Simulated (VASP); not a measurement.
Fe, 2 atoms in the cell. It takes space group Fd-3m (No. 227, cubic). The conventional cell has a = 4.840 Å, b = 4.840 Å, c = 4.840 Å, α = 90.00°, β = 90.00°, γ = 90.00°. Fe (site symmetry -43m) has 4 Fe at 2.10 Å within 2.8 Å. This isn't the form of Fe at room conditions, which is bcc.

| Item | Value |
| --- | --- |
| Program | VASP 6.6.1 |
| Task | electric field gradients |
| Functional | PBE |
| Potentials or basis | VASP PAW PBE potentials, release 64 (Fe) |
| Cutoff | 520 eV |
| k mesh | 13 × 13 × 13 |
| Occupations | fermi-dirac, width 0.03 eV |
| Spin | collinear spin, ferromagnetic start |
| Starting moments | [3.0, 3.0] μB |
| Dipole correction | no |
| Further INCAR settings | ALGO = Normal; EDIFF = 1e-08; NBANDS = 19 |

Potentials or basis: VASP PAW PBE potentials, release 64 (Fe).

Run with:

```sh
$ cat potpaw_PBE.64/Fe/POTCAR > POTCAR
$ mpirun -np 1 vasp_std > vasp.out
```

Hardware: 1 thread of Intel(R) Xeon(R) 6975P-C (Granite Rapids), on a shared host.

Problem. Estimate the wall time of this run.

Solution. It took 60 s on 1 thread of Intel(R) Xeon(R) 6975P-C (Granite Rapids), with other jobs on the host, peak memory 0.2 GiB. Counts: scf iterations 18, k points 84.
